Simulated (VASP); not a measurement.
# ZnCu2SnS4 (I-42m) in VASP: a series of runs, part 2 of 2

VASP 6.6.1. The steps go on from the part before.

## Step 6: Single point, PBEsol

This run uses another cell than the first one, of 20.44 Å³/atom.

File INCAR:

```
SYSTEM = ZnCu2SnS4
PREC = Accurate
ENCUT = 520
EDIFF = 1E-7
ISMEAR = -1
SIGMA = 0.05
LREAL = .FALSE.
LASPH = .TRUE.
NELM = 60
ALGO = Normal
ISIF = 2
LWAVE = .FALSE.
LCHARG = .FALSE.
GGA = PS
NBANDS = 46
```

File KPOINTS:

```
Automatic mesh
0
G
  6 6 6
  0 0 0
```

File POSCAR:

```
ZnCu2SnS4
1.0
   -2.7524613708      2.7524613708      5.3955884400
    2.7524613708     -2.7524613708      5.3955884400
    2.7524613708      2.7524613708     -5.3955884400
Sn Zn Cu S
1 1 2 4
Direct
    0.5000000000      0.5000000000      0.0000000000
    0.0000000000      0.0000000000      0.0000000000
    0.7500000000      0.2500000000      0.5000000000
    0.2500000000      0.7500000000      0.5000000000
    0.1087770700      0.1087770700      0.4840744100
    0.6247026600      0.6247026600      0.5159255900
    0.3752973400      0.8912229300      0.0000000000
    0.8912229300      0.3752973400      0.0000000000
```

Potentials or basis: VASP PAW PBE potentials, release 64 (Sn_d, Zn, Cu, S).

Run with:

```sh
$ cat potpaw_PBE.64/Sn_d/POTCAR potpaw_PBE.64/Zn/POTCAR potpaw_PBE.64/Cu/POTCAR potpaw_PBE.64/S/POTCAR > POTCAR
$ mpirun -np 1 vasp_std > vasp.out
```

OUTCAR:

```text
SYSTEM = ZnCu2SnS4
   PREC = Accurate
   ENCUT = 520
   EDIFF = 1E-7
   ISMEAR = -1
   LREAL = .FALSE.
   LASPH = .TRUE.
   NELM = 60
   ISIF = 2
   GGA = PS

 ion  position               nearest neighbor table
   1  0.500  0.500  0.000-   7 2.47   8 2.47   5 2.47   6 2.47
   2  0.000  0.000  0.000-   5 2.37   7 2.37   8 2.37   6 2.37
   3  0.750  0.250  0.500-   6 2.32   8 2.32   7 2.32   5 2.32
   4  0.250  0.750  0.500-   6 2.32   7 2.32   8 2.32   5 2.32
   5  0.109  0.109  0.484-   3 2.32   4 2.32   2 2.37   1 2.47
   6  0.625  0.625  0.516-   3 2.32   4 2.32   2 2.37   1 2.47
   7  0.375  0.891  0.000-   3 2.32   4 2.32   2 2.37   1 2.47
   8  0.891  0.375  0.000-   4 2.32   3 2.32   2 2.37   1 2.47

  LATTYP: Found a body centered tetragonal cell.
 ALAT       =     5.5049227416
 C/A-ratio  =     1.9602776254

  Lattice vectors:

 A1 = (  -2.7524613708,   2.7524613708,   5.3955884400)
 A2 = (   2.7524613708,  -2.7524613708,   5.3955884400)
 A3 = (   2.7524613708,   2.7524613708,  -5.3955884400)

Analysis of symmetry for initial positions (statically):
=====================================================================
 Subroutine PRICEL returns:
[... 186 lines left out ...]
 cond. band min:       4.9171874760   @ k =   0.5000   0.5000   0.0000
 fundamental gap:      0.3423401824
 Fermi energy:         4.6407025948

 k-point     1 :       0.0000    0.0000    0.0000
  band No.  band energies     occupation
      1     -17.5919      2.00000
      2     -17.5919      2.00000
      3     -17.5748      2.00000
      4     -17.5253      2.00000
      5     -17.5021      2.00000
      6      -9.8036      2.00000
[... 1165 lines left out ...]
     45       9.8950      0.00000
     46      10.0733      0.00000

 [... further k-points ...]
[... 5 lines left out ...]
  --------------------------------------------------------------------------------------
  -------------------------------------------------------------------------------------
  Total       -3.8908312     -3.8908312     -2.8995378      0.0000000      0.0000000      0.0000000
  in kB      -38.1251622    -38.1251622    -28.4117565      0.0000000      0.0000000      0.0000000
  external PRESSURE =     -34.8873603 kB  Pullay stress =       0.0000000 kB

 VOLUME and BASIS-vectors are now :
 -----------------------------------------------------------------------------
  energy-cutoff  :      520.00
  volume of cell :      163.51
      direct lattice vectors                 reciprocal lattice vectors
    -2.752461371  2.752461371  5.395588440     0.000000000  0.181655592  0.092668298
     2.752461371 -2.752461371  5.395588440     0.181655592  0.000000000  0.092668298
     2.752461371  2.752461371 -5.395588440     0.181655592  0.181655592  0.000000000

 POSITION                                       TOTAL-FORCE (eV/Angst)
 -----------------------------------------------------------------------------------
      0.00000      0.00000      5.39559         0.000000      0.000000     -0.000000
      0.00000      0.00000      0.00000         0.000000      0.000000     -0.000000
     -0.00000      2.75246      2.69779         0.000000      0.000000     -0.000000
      2.75246     -0.00000      2.69779         0.000000      0.000000     -0.000000
      1.33240      1.33240     -1.43803         0.006836      0.006836     -0.131915
      1.42007      1.42007      3.95755        -0.006836     -0.006836     -0.131915
      1.42007     -1.42007      6.83362        -0.006836      0.006836      0.131915
     -1.42007      1.42007      6.83362         0.006836     -0.006836      0.131915
 -----------------------------------------------------------------------------------
    total drift:                               -0.000003     -0.000003      0.000002

  FREE ENERGIE OF THE ION-ELECTRON SYSTEM (eV)
  ---------------------------------------------------
  free  energy   TOTEN  =       -35.7050019724 eV

  energy  without entropy=      -35.7031455821  energy(sigma->0) =      -35.70407378
```

OSZICAR:

```text
N       E                     dE             d eps       ncg     rms          rms(c)
DAV:   1     0.722383334894E+03    0.72238E+03   -0.31958E+04  2766   0.197E+03
[... 11 lines left out ...]
DAV:  13    -0.357049826119E+02    0.27958E-03   -0.15942E-03  4082   0.762E-01    0.702E-02
DAV:  14    -0.357050020776E+02   -0.19466E-04   -0.26071E-04  3150   0.825E-02    0.315E-02
DAV:  15    -0.357050036155E+02   -0.15378E-05   -0.23149E-05  4160   0.468E-02    0.141E-02
DAV:  16    -0.357050022549E+02    0.13606E-05   -0.86120E-06  4338   0.427E-02    0.564E-03
DAV:  17    -0.357050019526E+02    0.30234E-06   -0.35154E-06  4298   0.209E-02    0.360E-03
DAV:  18    -0.357050020604E+02   -0.10779E-06   -0.65542E-07  2904   0.137E-02    0.240E-03
DAV:  19    -0.357050019724E+02    0.87963E-07   -0.52173E-07  2470   0.144E-02
   1 F= -.35705002E+02 E0= -.35704074E+02  d E =-.185639E-02
```

stdout:

```text
POSCAR found type information on POSCAR SnZnCuS
 POSCAR found :  4 types and       8 ions
 scaLAPACK will be used
 -----------------------------------------------------------------------------
|                                                                             |
|                                                                             |
|     You enforced a specific xc type in the INCAR file but a different       |
|     I HOPE YOU KNOW WHAT YOU ARE DOING!                                     |
|                                                                             |
 -----------------------------------------------------------------------------

 LDA part: xc-table for (Slater+PW92), standard interpolation
 POSCAR, INCAR and KPOINTS ok, starting setup
 FFT: planning ... GRIDC
 FFT: planning ... GRID_SOFT
 FFT: planning ... GRID
 WAVECAR not read
 entering main loop
```

Run time: 4 min. Hardware: 1 thread of Intel Xeon 6975P-C (Granite Rapids), shared host; peak memory 0.49 GiB.

What came out:

```yaml
Free_energy: -35.7050 eV
Pressure: -3.5 GPa
Largest_force: 0.132 eV/Å
Band_gap_on_the_k_mesh: zero (filled and empty bands touch)
```

Forces on the atoms (eV/Å):
```
Sn   0.000  0.000  0.000
Zn   0.000  0.000  0.000
Cu   0.000  0.000  0.000
Cu   0.000  0.000  0.000
S    0.007  0.007 -0.132
S   -0.007 -0.007 -0.132
S   -0.007  0.007  0.132
S    0.007 -0.007  0.132
```

Stress tensor (GPa, compression positive):
```
-3.81  0.00  0.00
 0.00 -3.81  0.00
 0.00  0.00 -2.84
```

Caveat: the cell stands under tension; the PAW data sets were made with another functional, which shifts forces and pressure a little; spin-orbit coupling is left out, which moves the levels of the heavy elements. With open d or f shells a metallic result of PBEsol can be an artefact of self-interaction; +U or a hybrid may open a gap.

## Step 7: Overview

```tsv
cell	k mesh	gap on the mesh (eV)	pressure (GPa)	largest force (eV/Å)
a = 6.609 Å, angles 131.8, 131.8, 70.5°, 8 atoms	7 × 7 × 7	-	-0.7	0.17
a = 6.587 Å, angles 132.1, 132.1, 70.0°, 8 atoms	6 × 6 × 6	-	1.0	0.20
a = 6.609 Å, angles 131.8, 131.8, 70.5°, 8 atoms	6 × 6 × 6	-	-0.7	0.17
a = 6.631 Å, angles 131.5, 131.5, 71.1°, 8 atoms	6 × 6 × 6	none	-2.1	0.14
a = 6.653 Å, angles 131.1, 131.1, 71.6°, 8 atoms	6 × 6 × 6	none	-3.5	0.13
```

Alike in all rows: task single point; level PBEsol; potentials or basis VASP PAW PBE potentials, release 64 (Sn_d, Zn, Cu, S); no spin polarisation; cutoff (eV) 520; smearing fermi-dirac 0.05 eV.

Caveats: the PAW data sets were made with another functional, which shifts forces and pressure a little; spin-orbit coupling is left out, which moves the levels of the heavy elements; the cell stands under tension (at least some runs).

Absolute energies hang on the potentials; compare differences alone.
